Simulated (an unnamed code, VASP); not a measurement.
TiHSe2: VASP beside the unnamed code

```
Ti Se H
1.0
     3.48411    0.00000    0.00000
    -1.74205    3.01732    0.00000
     0.00000    0.00000   20.12850
Ti Se H
1 2 1
Direct
  0.00000 0.00000 0.27644
  0.33333 0.66667 0.35415
  0.66667 0.33333 0.19872
  0.00000 0.00000 0.45699
```

Alike in both runs: task single point; functional PBE; dispersion D3(BJ); k mesh 9 × 9 × 1; occupations gaussian, width 0.1 eV; collinear spin.

```csv
,VASP,unnamed code
version,VASP 6.6.1,unnamed code
potentials or method,"VASP PAW PBE potentials, release 64 (Ti_sv, Se, H), cutoff 400 eV","scalar-relativistic, plane waves, PAW"
valence electrons in the cell,25,45
```

|  | VASP | unnamed code | unnamed code less VASP |
| --- | --- | --- | --- |
| gap on the k mesh at the Fermi level (eV) | none | none | - |
| rms of the force components (eV/Å) | 0.023 | 0.020 | -0.0030 |
| net moment per atom (μB) | 0.26 | 0.26 | 0.000 |
| size of the moment on the site where the two differ most (μB) | 0.36 | 0.80 | +0.438 |
| work function, face that differs most (eV) | 5.61 | 5.61 | -0.003 |

Site moments also hang on the region over which each program counts them. Atom by atom the forces differ by 0.010 eV/Å (rms over components). A gap of «none» marks a metal or a gap that the smearing closes. VASP's potentials hold 25 valence electrons a cell and the unnamed code's 45, so a difference there can come from the potentials and not from the codes.

Cost of the runs:

- unnamed code: 17 s of wall time on 1 thread of an Arm Neoverse V2, started by `dft run input.yaml --threads 1 --pin off --max-ram 3072MiB --backend cpu --events-out ev --progress --plain --runs-dir out`.

Each run was timed once on a shared host, so it is rough. A run may also have computed things that aren't shown. The unnamed code was a development build.
